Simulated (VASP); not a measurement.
# Ga16P16H (a cell with a defect) in VASP: single point with HSE06

Aim: the single point of Ga16P16H (a cell with a defect) with HSE06.

All numbers are computed with VASP 6.6.1; they aren't measurements. Logs are shortened: lines on timing, memory, paths and dates and some standing lists are left out, and cuts for length are marked.

### Step 1. The cell of the first run

The cell holds a defect, 33 atoms: a = 9.442 Å, b = 9.442 Å, c = 9.442 Å, α = 109.47°, β = 109.47°, γ = 109.47°.

### Step 2. Single point, HSE06

The input, POSCAR:

```
Ga16P16H
1.0
   -5.4516250000      5.4516250000     -5.4516250000
    5.4516250000      5.4516250000      5.4516250000
    5.4516250000     -5.4516250000     -5.4516250000
Ga P H
16 16 1
Direct
    0.0014402500     -0.0011192700     -0.0025819700
   -0.0048606400      0.2470646200      0.7435934100
   -0.0001624000      0.4980823600      0.4966144100
    0.0061332100      0.7525758400      0.2490925600
    0.2490116000     -0.0010531600      0.7499161800
    0.2531806500      0.2505841900      0.5007797900
    0.2590290400      0.5017489700      0.2489300100
    0.2492159500      0.7438863300     -0.0024186400
    0.5006419600     -0.0047508200      0.5004019300
    0.5006333900      0.2430810400      0.2490284200
    0.5006299200      0.5020867100      0.0077846400
    0.5006336900      0.7524694100      0.7542192300
    0.7520607100     -0.0047028700      0.2490072700
    0.7522781000      0.2505819500      0.0015560700
    0.7481106100      0.4980521200      0.7482452500
    0.7422340400      0.7433523200      0.4905278800
   -0.0034894700     -0.0037107600      0.7449301600
   -0.0007147000      0.2469042800      0.4963417100
    0.0047652900      0.5004346300      0.2490626300
    0.0020017600      0.7482655000     -0.0023040200
    0.2534086000     -0.0003649900      0.5004317300
    0.2524634600      0.2481376200      0.2490714600
    0.2449523700      0.4917785000     -0.0065948200
    0.2493513400      0.7483057200      0.7503876600
    0.5006401100     -0.0080914100      0.2490037400
    0.5006428900      0.2482869800      0.0009262400
    0.5006411300      0.5004692300      0.7532890600
    0.5006305600      0.7472485900      0.5042842500
    0.7519242300     -0.0004116400      0.0016769400
    0.7478854800      0.2468764100      0.7476746700
    0.7488086200      0.4963115000      0.4972404800
    0.7563019000      0.7474378100      0.2490772300
    0.5008021700      0.6522480300      0.2486816500
```

The input, INCAR.step1:

```
PREC     = Accurate       # precision mode
ENCUT    = 400            # plane-wave cutoff, eV
EDIFF    = 1E-5           # SCF threshold, eV
ISMEAR   = -1             # smearing method
SIGMA    = 0.01           # smearing width, eV
LREAL    = Auto         
LASPH    = True           # aspherical terms in the spheres
NELM     = 120            # most SCF steps
ALGO     = Normal         # electronic algorithm
ISIF     = 2              # what is computed and relaxed
LWAVE    = True           # write WAVECAR
LCHARG   = False          # write CHGCAR
NBANDS   = 166            # bands
GGA      = PE             # functional
NELECT   = 290.0        
GGA_COMPAT= False
```

The input, INCAR.step2:

```
PREC     = Accurate       # precision mode
ENCUT    = 400            # plane-wave cutoff, eV
EDIFF    = 1E-6           # SCF threshold, eV
ISMEAR   = -1             # smearing method
SIGMA    = 0.01           # smearing width, eV
LREAL    = Auto         
LASPH    = True           # aspherical terms in the spheres
NELM     = 120            # most SCF steps
ALGO     = Normal         # electronic algorithm
ISIF     = 2              # what is computed and relaxed
LWAVE    = False          # write WAVECAR
LCHARG   = False          # write CHGCAR
GGA      = PE             # functional
LHFCALC  = True           # exact exchange
HFSCREEN = 0.2079         # screening, 1/A
PRECFOCK = Fast         
NBANDS   = 166            # bands
ISTART   = 1            
NELECT   = 290.0        
GGA_COMPAT= False
```

The input, KPOINTS:

```
Automatic mesh
0
Gamma
  1 1 1
  0.25 0.25 0.25
```

Potentials or basis: VASP PAW PBE potentials, release 64 (Ga_d, P, H).

Command:

```bash
$ cat potpaw_PBE.64/Ga_d/POTCAR potpaw_PBE.64/P/POTCAR potpaw_PBE.64/H/POTCAR > POTCAR
$ cp INCAR.step1 INCAR
$ mpirun -np 1 vasp_std > vasp.out
$ cp INCAR.step2 INCAR
$ mpirun -np 1 vasp_std > vasp.out
```

OUTCAR:

```text
PREC = Accurate
   ENCUT = 400
   EDIFF = 1E-6
   ISMEAR = -1
   LREAL = Auto
   LASPH = True
   NELM = 120
   ISIF = 2
   GGA = PE
   LHFCALC = True
   HFSCREEN = 0.2079
   PRECFOCK = Fast
   ISTART = 1
   NELECT = 290.0

 ion  position               nearest neighbor table
   1  0.001  0.999  0.997-  17 2.36  22 2.37  20 2.37  29 2.37
   2  0.995  0.247  0.744-  23 2.34  30 2.35  18 2.35  17 2.38
   3  1.000  0.498  0.497-  19 2.36  31 2.37  18 2.37  24 2.37
   4  0.006  0.753  0.249-  32 2.34  21 2.35  20 2.35  19 2.38
   5  0.249  0.999  0.750-  17 2.36  26 2.37  24 2.37  21 2.37
   6  0.253  0.251  0.501-  27 2.36  22 2.37  21 2.37  18 2.37
[... 24 lines left out ...]
  31  0.749  0.496  0.497-  10 2.36   3 2.37  15 2.37  16 2.38
  32  0.756  0.747  0.249-  11 2.34  16 2.34   4 2.34  13 2.35
  33  0.501  0.652  0.249-

  LATTYP: Found a body centered cubic cell.
 ALAT       =    10.9032500000

  Lattice vectors:

 A1 = (  -5.4516250000,   5.4516250000,  -5.4516250000)
 A2 = (   5.4516250000,   5.4516250000,   5.4516250000)
 A3 = (   5.4516250000,  -5.4516250000,  -5.4516250000)

Analysis of symmetry for initial positions (statically):
=====================================================================
 Subroutine PRICEL returns:
 Original cell was already a primitive cell.

 Routine SETGRP: Setting up the symmetry group for a
 body centered cubic supercell.

 Subroutine GETGRP returns: Found  1 space group operations
 (whereof  1 operations were pure point group operations)
 out of a pool of 48 trial point group operations.

The static configuration has the point symmetry C_1 .

Analysis of symmetry for dynamics (positions and initial velocities):
=====================================================================
 Subroutine PRICEL returns:
 Original cell was already a primitive cell.

 Routine SETGRP: Setting up the symmetry group for a
 body centered cubic supercell.

 Subroutine GETGRP returns: Found  1 space group operations
 (whereof  1 operations were pure point group operations)
 out of a pool of 48 trial point group operations.

The dynamic configuration has the point symmetry C_1 .

 Subroutine INISYM returns: Found  1 space group operations
 (whereof  1 operations are pure point group operations),
 and found     1 'primitive' translations

----------------------------------------------------------------------------------------

                                     Primitive cell

  volume of cell :     648.0939

  direct lattice vectors                    reciprocal lattice vectors
    -5.451625000  5.451625000 -5.451625000     0.000000000  0.091715773 -0.091715773
     5.451625000  5.451625000  5.451625000     0.091715773  0.091715773  0.000000000
     5.451625000 -5.451625000 -5.451625000     0.091715773  0.000000000 -0.091715773

  length of vectors
     9.442491484  9.442491484  9.442491484     0.129705690  0.129705690  0.129705690

  position of ions in fractional coordinates (direct lattice)
     0.001440250  0.998880730  0.997418030
     0.995139360  0.247064620  0.743593410
     0.999837600  0.498082360  0.496614410
     0.006133210  0.752575840  0.249092560
     0.249011600  0.998946840  0.749916180
     0.253180650  0.250584190  0.500779790
[... 25 lines left out ...]
     0.756301900  0.747437810  0.249077230
     0.500802170  0.652248030  0.248681650

  ion indices of the primitive-cell ions
   primitive index   ion index
                 1           1
                 2           2
                 3           3
                 4           4
                 5           5
                 6           6
[... 25 lines left out ...]
                32          32
                33          33

----------------------------------------------------------------------------------------

 KPOINTS: Automatic mesh

Automatic generation of k-mesh.
 Grid dimensions read from file:
 generate k-points for:    1    1    1

 Generating k-lattice:

  Cartesian coordinates                     Fractional coordinates (reciprocal lattice)
     0.000000000  0.091715773 -0.091715773     1.000000000  0.000000000  0.000000000
     0.091715773  0.091715773  0.000000000     0.000000000  1.000000000  0.000000000
     0.091715773  0.000000000 -0.091715773     0.000000000  0.000000000  1.000000000

  Length of vectors
     0.129705690  0.129705690  0.129705690

  Shift w.r.t. Gamma in fractional coordinates (k-lattice)
     0.250000000  0.250000000  0.250000000

 Subroutine IBZKPT returns following result:
 ===========================================

 Found      1 irreducible k-points:

 Following reciprocal coordinates:
            Coordinates               Weight
  0.250000  0.250000  0.250000      2.000000
   k-points           NKPTS =      1   k-points in BZ     NKDIM =      2   number of bands    NBANDS=    166
   number of dos      NEDOS =    301   number of ions     NIONS =     33
   total plane-waves  NPLWV = 262144
   dimension x,y,z NGX =    64 NGY =   64 NGZ =   64
   dimension x,y,z NGXF=   128 NGYF=  128 NGZF=  128
   ions per type =              16  16   1
   NGX,Y,Z   is equivalent  to a cutoff of  11.27, 11.27, 11.27 a.u.
   NGXF,Y,Z  is equivalent  to a cutoff of  22.54, 22.54, 22.54 a.u.
 SYSTEM =  unknown system
   PREC   = accura    normal or accurate (medium, high low for compatibility)
   ISTART =      1    job   : 0-new  1-cont  2-samecut
   ICHARG =      0    charge: 1-file 2-atom 10-const
   ISPIN  =      1    spin polarized calculation?
   LNONCOLLINEAR =      F non collinear calculations
   LSORBIT =      F    spin-orbit coupling
   LASPH  =      T    aspherical Exc in radial PAW
   ENCUT  =  400.0 eV  29.40 Ry    5.42 a.u.  15.40 15.40 15.40*2*pi/ulx,y,z
   NELM   =    120;   NELMIN=  2; NELMDL=  0     # of ELM steps
   EDIFF  = 0.1E-05   stopping-criterion for ELM
   LREAL  =      T    real-space projection
   EDIFFG = 0.1E-04   stopping-criterion for IOM
   NSW    =      0    number of steps for IOM
   IBRION =     -1    ionic relax: 0-MD 1-quasi-New 2-CG
   NFREE  =      0    steps in history (QN), initial steepest desc. (CG)
   ISIF   =      2    stress and relaxation
   ISYM   =      3    0-nonsym 1-usesym 2-fastsym
   POTIM  = 0.5000    time-step for ionic-motion
   TEBEG  =    0.0;   TEEND  =   0.0 temperature during run
   PSTRESS=    0.0 pullay stress
   NELECT =     290.0000    total number of electrons
   NUPDOWN=      -1.0000    fix difference up-down
   EMIN   =  10.00;   EMAX   =-10.00  energy-range for DOS
   EFERMI =   0.00;   METHOD = LEGACY
   ISMEAR =    -1;   SIGMA  =   0.01  broadening in eV -4-tet -1-fermi 0-gaus
   EFERMI_NEDOS =   21; number of points for ismear=-14 and -15
   IALGO  =     38    algorithm
   IMIX   =      1    mixing-type and parameters
     AMIX     =   0.40;   BMIX     =  1.00
     AMIX_MAG =   1.60;   BMIX_MAG =  1.00
  volume/ion in A,a.u.               =      19.64       132.53
  Fermi-wavevector in a.u.,A,eV,Ry     =   1.252165  2.366249 21.332805  1.567917
  Thomas-Fermi vector in A             =   2.386078
   LORBIT       =      0    0 simple, 1 ext, 2 COOP (PROOUT), +10 PAW based schemes
   GGA     = PE    functional components
   LHFCALC =     T    Hartree Fock is set to
   PRECFOCK=fast      Normal, Fast or Accurate (Low or Medium for compatibility)
   ENCUT4O =  -1.0   cutoff for four orbital integrals eV
   NKREDX  =     1    reduce k-point grid by
   NKREDY  =     1    reduce k-point grid by
   NKREDZ  =     1    reduce k-point grid by
   AEXX    =    0.2500 exact exchange contribution
   HFSCREEN=    0.2079 screening length (either q_TF or 0.3 A-1)
   HFSCREENC=   0.2079 screening length for correlation (either q_TF or 0.3 A-1)
   ENCUTFOCK=  -1.0 apply spherical cutoff to Coloumb kernel
   IVDW    =     0    specifies the selected vdW correction
   LEPSILON=     F    determine dielectric tensor
   LRPA    =     F    only Hartree local field effects (RPA)
 non-spin polarized calculation
  energy-cutoff  :      400.00
  volume of cell :      648.09
 maximum number of plane-waves:     11800
 NGX is ok and might be reduce to    64
  NGX = 32; NGY = 32; NGZ = 32

 number of electron     290.0000063 magnetization

 Free energy of the ion-electron system (eV)
  ---------------------------------------------------
  ext. energy  EPLUGINS =         0.00000000
  ---------------------------------------------------
  free energy    TOTEN  =      -167.03128145 eV

  energy without entropy =     -167.03128145  energy(sigma->0) =     -167.03128145

 E-fermi :   5.3595     XC(G=0):  -8.1938

 val. band max:        5.1171174369   @ k =   0.2500   0.2500   0.2500
 cond. band min:       7.2231815834   @ k =   0.2500   0.2500   0.2500
 fundamental gap:      2.1060641465
 Fermi energy:         5.3594610581

 k-point     1 :       0.2500    0.2500    0.2500
  band No.  band energies     occupation
      1     -12.9634      2.00000
      2     -12.9633      2.00000
      3     -12.9600      2.00000
      4     -12.9557      2.00000
      5     -12.9556      2.00000
      6     -12.9507      2.00000
[... 149 lines left out ...]
    156       7.4407      0.00000
    157       7.4465      0.00000
 [bands above 157 left out]

------------------------ aborting loop because EDIFF is reached ----------------------------------------

  FORCE on cell =-STRESS in cart. coord.  units (eV):
  Direction    XX          YY          ZZ          XY          YZ          ZX
  --------------------------------------------------------------------------------------
  -------------------------------------------------------------------------------------
  Total       13.1534904     13.2121187     13.2030128     -2.6448943     -2.5761144     -2.5297943
  in kB       32.5172401     32.6621774     32.6396664     -6.5385431     -6.3685097     -6.2539999
  external PRESSURE =      32.6063613 kB  Pullay stress =       0.0000000 kB

 VOLUME and BASIS-vectors are now :
 -----------------------------------------------------------------------------
  energy-cutoff  :      400.00
  volume of cell :      648.09
      direct lattice vectors                 reciprocal lattice vectors
    -5.451625000  5.451625000 -5.451625000     0.000000000  0.091715773 -0.091715773
     5.451625000  5.451625000  5.451625000     0.091715773  0.091715773  0.000000000
     5.451625000 -5.451625000 -5.451625000     0.091715773  0.000000000 -0.091715773

 POSITION                                       TOTAL-FORCE (eV/Angst)
 -----------------------------------------------------------------------------------
     10.87522      0.01583      0.00012         0.000541     -0.002997      0.001373
     -0.02443      2.71824     -8.13202         0.014758      0.014830     -0.020359
     -0.02803      5.45874     -5.44274         0.000567      0.000762     -0.003029
      5.42728      2.77824      2.71137         0.014911     -0.019066      0.015421
      8.17663      2.71514      0.00010        -0.004324      0.002788      0.000162
      2.71591      0.01627     -2.74422         0.000368     -0.004036      0.001636
[... 25 lines left out ...]
      1.30955      6.83995     -1.40620        -0.036490      0.086105     -0.037881
      2.18135      4.93028     -0.53009        -0.021589     -0.031110     -0.026204
 -----------------------------------------------------------------------------------
    total drift:                                0.001103     -0.004685     -0.004002

  FREE ENERGIE OF THE ION-ELECTRON SYSTEM (eV)
  ---------------------------------------------------
  free  energy   TOTEN  =      -167.0312814505 eV

  energy  without entropy=     -167.0312814505  energy(sigma->0) =     -167.03128145
```

Run time: 60 min. Hardware: 1 thread of Intel Xeon 8259CL, shared host; peak memory 0.75 GiB.

Results:

```
Free energy   : -167.0313 eV
Largest force : 0.104 eV/Å
```

Forces in eV/Å, atoms in the order of the input:
```
Ga   0.001 -0.003  0.001
Ga   0.015  0.015 -0.020
Ga   0.001  0.001 -0.003
Ga   0.015 -0.019  0.015
Ga  -0.004  0.003  0.000
Ga   0.000 -0.004  0.002
Ga  -0.019  0.065 -0.018
Ga  -0.013 -0.014 -0.022
Ga  -0.020 -0.013 -0.012
Ga   0.008  0.006  0.006
Ga   0.065 -0.023 -0.023
Ga  -0.020  0.014  0.015
Ga  -0.013 -0.021 -0.014
Ga  -0.004  0.000  0.002
Ga   0.000  0.002 -0.003
Ga  -0.020 -0.019  0.066
P    0.013  0.011 -0.035
P   -0.013  0.014  0.013
P    0.012 -0.035  0.010
P   -0.014  0.013  0.013
P    0.013  0.013 -0.012
P   -0.003 -0.001 -0.002
P   -0.037 -0.036  0.084
P    0.012 -0.010  0.014
P    0.014  0.014  0.014
P   -0.002 -0.002 -0.002
P   -0.037  0.015  0.015
P    0.088 -0.039 -0.040
P    0.012  0.014 -0.011
P    0.013 -0.013  0.013
P   -0.003 -0.002 -0.002
P   -0.036  0.086 -0.038
H   -0.022 -0.031 -0.026
```

Levels at points of the mesh, in eV from the Fermi level:
| k point | band 143 | band 144 | band 145 | band 146 | band 147 | band 148 |
| --- | --- | --- | --- | --- | --- | --- |
| (0.25, 0.25, 0.25) | -1.82 | -1.82 | -0.24 | 1.86 | 1.89 | 1.89 |

Caveat: the k points lie up to 0.81 Å⁻¹ apart, too coarse for converged energies, forces and pressures; the cell carries a net charge on a neutralising background, which shifts energy and pressure; the cell is charged against a uniform background, so pressure and absolute levels hang on convention; the PAW data sets were made with another functional, which shifts forces and pressure a little.
